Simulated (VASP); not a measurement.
**Cs3Pr: relaxation of cell and atoms with PBE**

Crystal: Cs3Pr.

```xyz
4
Lattice="0.0000 4.5461 4.5461 4.5461 0.0000 4.5461 4.5461 4.5461 0.0000" Properties=species:S:1:pos:R:3 pbc="T T T"
Cs    6.8192    6.8192    6.8192
Cs    2.2731    2.2731    2.2731
Cs    4.5461    4.5461    4.5461
Pr    0.0000    0.0000    0.0000
```

The cell was generated, and may not be a known phase.

```
Program                : VASP 6.6.1
Task                   : relaxation of cell and atoms
Functional             : PBE
Potentials or basis    : VASP PAW PBE potentials, release 64 (Cs_sv, Pr_3), 4f in core
Cutoff                 : 500 eV
k mesh                 : 4 × 4 × 4
Occupations            : gaussian, width 0.2 eV
Spin                   : no spin polarisation
Dipole correction      : no
Further INCAR settings : ALGO = Normal; EDIFF = 1e-07; IBRION = 2; EDIFFG = -0.08; NSW = 36; ISIF = 3
```

```
Relaxed volume                        : 76.67 Å³/atom
Relaxed cell                          : a = 7.570 Å, b = 7.570 Å, c = 7.570 Å, α = 60.00°, β = 60.00°, γ = 60.00°
Space group after relaxing (to 0.1 Å) : Fm-3m (No. 225)
Energy gained by relaxing             : 260.3 meV/atom
Ionic steps                           : 4
Pressure after relaxing               : 0.1 GPa
Band gap on the k mesh                : zero (bands 19 and 20 overlap by 0.48 eV)
```

Step by step:
| step | energy change (eV) | largest force (eV/Å) | pressure (GPa) | volume (Å³) |
| --- | --- | --- | --- | --- |
| 1 | 0.0000 | 0.0000 | 3.79 | 187.91 |
| 2 | -0.5689 | 0.0000 | 2.08 | 219.77 |
| 3 | -1.0140 | 0.0000 | 0.36 | 285.26 |
| 4 | -1.0411 | 0.0000 | 0.06 | 306.69 |

Final structure:
```
Cs Pr
1.0
     0.00000    5.35247    5.35247
     5.35247    0.00000    5.35247
     5.35247    5.35247    0.00000
Cs Pr
3 1
Direct
  0.75000 0.75000 0.75000
  0.25000 0.25000 0.25000
  0.50000 0.50000 0.50000
  0.00000 0.00000 0.00000
```

Levels at points of the mesh, in eV from the Fermi level:
```tsv
k point	band 17	band 18	band 19	band 20	band 21	band 22
(0.00, 0.00, 0.00)	-2.20	-0.12	-0.12	0.33	0.33	0.33
(0.50, 0.00, 0.00)	-1.25	-0.55	0.18	0.22	0.22	0.40
(0.50, 0.50, 0.00)	-1.06	-0.33	-0.31	-0.30	0.33	0.44
```

It took 3 min on 1 thread of Intel(R) Xeon(R) Platinum 8488C (Sapphire Rapids), on a shared host, peak memory 0.35 GiB.

Caveat: the volume moved by over 15 % at a fixed basis, so the end points are rough; spin-orbit coupling is left out, which moves the levels of the heavy elements; the 4f electrons are frozen in the core, so they carry no moment and show no levels. Spin polarisation is off, so any magnetic state and its effect on volume and gap are missing.
